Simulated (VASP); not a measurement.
Ta5C: relaxation of cell and atoms with PBE

Ta5C:

```
Ta C
1.0
     2.96029    0.00000    0.00000
    -1.48015    2.56369    0.00000
     0.00000    0.00000   13.03513
Ta C
5 1
Direct
  0.33333 0.66667 0.61026
  0.00000 0.00000 0.80633
  0.33333 0.66667 0.00000
  0.00000 0.00000 0.19367
  0.33333 0.66667 0.38974
  0.00000 0.00000 0.50000
```

The cell was generated, and may not be a known phase.

```
Program                : VASP 6.6.1
Task                   : relaxation of cell and atoms
Functional             : PBE
Potentials or basis    : VASP PAW PBE potentials, release 64 (Ta_pv, C)
Cutoff                 : 600 eV
k mesh                 : 12 × 12 × 4
Occupations            : gaussian, width 0.1 eV
Spin                   : no spin polarisation
Dipole correction      : no
Further INCAR settings : ALGO = Normal; EDIFF = 1e-06; IBRION = 2; EDIFFG = -0.01; NSW = 100; ISIF = 3
```

| Property | Result |
| --- | --- |
| Relaxed volume | 16.49 Å³/atom |
| Relaxed cell | a = 2.951 Å, b = 2.951 Å, c = 13.117 Å, α = 90.00°, β = 90.00°, γ = 120.00° |
| Space group after relaxing (to 0.1 Å) | P-6m2 (No. 187) |
| Energy gained by relaxing | 0.7 meV/atom |
| Ionic steps | 12 |
| Pressure after relaxing | 0.0 GPa |
| Largest force after relaxing | 0.008 eV/Å |
| Band gap on the k mesh | zero (an odd number of electrons rules out a gap without spin polarisation) |

Forces in eV/Å, atoms in the order of the input:
```
Ta   0.000  0.000  0.002
Ta   0.000  0.000 -0.008
Ta   0.000  0.000  0.000
Ta   0.000  0.000  0.008
Ta   0.000  0.000 -0.002
C    0.000  0.000  0.000
```

The path:
| step | energy change (eV) | largest force (eV/Å) | pressure (GPa) | volume (Å³) |
| --- | --- | --- | --- | --- |
| 1 | 0.0000 | 0.0199 | -0.02 | 98.93 |
| 2 | -0.0033 | 0.1414 | -0.05 | 98.89 |
| 3 | -0.0038 | 0.1072 | -0.03 | 98.90 |
| 4 | -0.0042 | 0.0335 | 0.21 | 98.85 |
| 5 | -0.0042 | 0.0306 | 0.16 | 98.86 |
| 6 | -0.0043 | 0.0202 | -0.25 | 99.07 |
| 7 | -0.0043 | 0.0253 | -0.09 | 98.97 |
| 8 | -0.0043 | 0.0261 | -0.03 | 98.96 |
| 9 | -0.0043 | 0.0250 | -0.01 | 98.96 |
| 10 | -0.0043 | 0.0249 | -0.05 | 98.97 |
| 11 | -0.0044 | 0.0111 | -0.02 | 98.96 |
| 12 | -0.0044 | 0.0082 | -0.01 | 98.95 |

Final structure:
```cif
data_structure
_symmetry_space_group_name_H-M 'P 1'
_symmetry_Int_Tables_number 1
_cell_length_a 2.9515
_cell_length_b 2.9515
_cell_length_c 13.1165
_cell_angle_alpha 90.000
_cell_angle_beta 90.000
_cell_angle_gamma 120.000
_cell_volume 98.95
loop_
_atom_site_label
_atom_site_type_symbol
_atom_site_fract_x
_atom_site_fract_y
_atom_site_fract_z
_atom_site_occupancy
Ta1 Ta 0.33333 0.66667 0.60983 1
Ta2 Ta 0.00000 0.00000 0.80610 1
Ta3 Ta 0.33333 0.66667 0.00000 1
Ta4 Ta 0.00000 0.00000 0.19390 1
Ta5 Ta 0.33333 0.66667 0.39017 1
C1 C 0.00000 0.00000 0.50000 1
```

Levels at points of the mesh, in eV from the Fermi level:
| k point | band 27 | band 28 | band 29 | band 30 | band 31 | band 32 | band 33 | band 34 |
| --- | --- | --- | --- | --- | --- | --- | --- | --- |
| (0.00, 0.00, 0.00) | -0.37 | 0.50 | 0.50 | 0.59 | 0.59 | 0.95 | 0.95 | 1.00 |
| (0.50, 0.00, 0.00) | -1.05 | -0.84 | 0.45 | 0.92 | 1.04 | 1.19 | 1.29 | 2.32 |
| (0.00, 0.00, 0.50) | -0.49 | 0.50 | 0.50 | 0.70 | 0.70 | 0.73 | 0.73 | 1.12 |
| (0.50, 0.00, 0.50) | -1.22 | -0.15 | 0.37 | 0.71 | 0.95 | 1.06 | 1.49 | 1.80 |

Wall time 29 min on 1 thread of Intel(R) Xeon(R) Platinum 8488C (Sapphire Rapids) (shared host), peak memory 0.37 GiB.

Caveat: spin-orbit coupling is left out, which moves the levels of the heavy elements.
